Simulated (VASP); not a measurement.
Here is a VASP 6.6.1 calculation.

File INCAR:

```
SYSTEM = SrAl2O2
ALGO = Normal
EDIFF = 1E-6
ENCUT = 600
GGA = PE
GGA_COMPAT = .FALSE.
ISIF = 2
ISMEAR = 0
ISPIN = 2
LASPH = .TRUE.
LCHARG = .TRUE.
LELF = .TRUE.
LORBIT = 11
LREAL = .FALSE.
LVHAR = .TRUE.
LWAVE = .FALSE.
MAGMOM = 0 0 0 1 1
NBANDS = 26
NELM = 200
PREC = Accurate
SIGMA = 0.1
```

Contents of KPOINTS:

```
k-points
0
G
  6 6 2
  0 0 0
```

POSCAR

```
SrAl2O2
1.0
    3.0708876433      0.0000000000      0.0000000000
   -1.5354438217      2.6594667113      0.0000000000
    0.0000000000      0.0000000000      8.2728451208
Sr Al O
1 2 2
Direct
    0.0000000000      0.0000000000      0.0000000000
    0.3333333333      0.6666666667      0.6301259207
    0.6666666667      0.3333333333      0.3698740793
    0.3333333333      0.6666666667      0.2405586759
    0.6666666667      0.3333333333      0.7594413241
```

Potentials or basis: VASP PAW PBE potentials, release 64 (Sr_sv, Al, O).

Run with:

```sh
$ cat potpaw_PBE.64/Sr_sv/POTCAR potpaw_PBE.64/Al/POTCAR potpaw_PBE.64/O/POTCAR > POTCAR
$ mpirun -np 1 vasp_std > vasp.out
```

What does it give for the largest force?

0.067 eV/Å.

What does it give for the site moments?

Sr +0.09; Al -0.00; O +0.00 μB.

Stress tensor (GPa, compression positive):
```
-0.21  0.00  0.00
 0.00 -0.21  0.00
 0.00  0.00 -0.12
```

Caveat: the k points lie up to 0.39 Å⁻¹ apart.

The PBE single point behind this (5 atoms in its input) needed 85 s of wall time on one MPI rank of Intel Xeon 8259CL. The host was shared with other jobs, which can slow a run.
